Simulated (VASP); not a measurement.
Input of a VASP 6.6.1 run:

INCAR

```
SYSTEM = Au
PREC = Accurate
ENCUT = 520
EDIFF = 1E-6
ISMEAR = 0
SIGMA = 0.15
LREAL = .FALSE.
LASPH = .TRUE.
NELM = 60
ALGO = Fast
ISIF = 2
LWAVE = .FALSE.
LCHARG = .FALSE.
GGA = PS
NBANDS = 12
```

KPOINTS

```
regular mesh
0
G
  20 20 20
  0 0 0
```

The input POSCAR:

```
Au
1.0
   -1.6572690000      1.5578328600      1.6572690000
    1.6572690000     -1.5578328600      1.6572690000
    1.6572690000      1.5578328600     -1.6572690000
Au
1
Direct
    0.0000000000      0.0000000000      0.0000000000
```

Potentials or basis: VASP PAW PBE potentials, release 64 (Au).

Run with:

```sh
$ cat potpaw_PBE.64/Au/POTCAR > POTCAR
$ mpirun -np 1 vasp_std > vasp.out
```

(1) What does it give for the band gap on the k mesh?

(2) Estimate the pressure.

## Answers

(1) zero (an odd number of electrons rules out a gap without spin polarisation).

(2) -0.9 GPa.

Caveat: the cell differs from its parent crystal (strain -0.0600 x Voigt [0, 1, 0, 0, 0, 0]); the PAW data sets were made with another functional, which shifts forces and pressure a little; spin-orbit coupling is left out, which moves the levels of the heavy elements.

Time and hardware: the PBEsol single point behind this took 35 s of wall time on one MPI rank of Intel Xeon 6975P-C (Granite Rapids). The host was shared with other jobs, which can slow a run.
